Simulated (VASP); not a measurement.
A run of VASP 6.6.1:

The input INCAR:

```
SYSTEM = PtS2
ALGO = Normal
EDIFF = 1E-6
ENCUT = 500
GGA = PE
GGA_COMPAT = .False.
ISIF = 2
ISMEAR = 0
IVDW = 13
LASPH = .True.
LCHARG = .False.
LREAL = .False.
LWAVE = .False.
NBANDS = 18
NELM = 120
PREC = Accurate
SIGMA = 0.05
```

Contents of KPOINTS:

```
k-points
0
Gamma
  8 8 6
  0 0 0
```

POSCAR

```
PtS2
1.0
    3.5829679057      0.0000000001      0.0000000000
   -1.7914839529      3.1029412272      0.0000000000
    0.0000000000      0.0000000000      4.5952283963
Pt S
1 2
Direct
    0.0000000000      0.0000000000      0.0000000000
    0.3333333333      0.6666666667      0.2619106343
    0.6666666667      0.3333333333      0.7380893657
```

Potentials or basis: VASP PAW PBE potentials, release 64 (Pt, S).

Run with:

```bash
$ cat potpaw_PBE.64/Pt/POTCAR potpaw_PBE.64/S/POTCAR > POTCAR
$ mpirun -np 1 vasp_std > vasp.out
```

Hardware: 1 thread of AMD EPYC (Zen 3), with other jobs on the host.

Problem. Estimate the wall time of this run.

Solution. Wall time 48 s on 1 thread of AMD EPYC (Zen 3), with other jobs on the host, peak memory 0.17 GiB. Counts: scf iterations 14, k points 50.
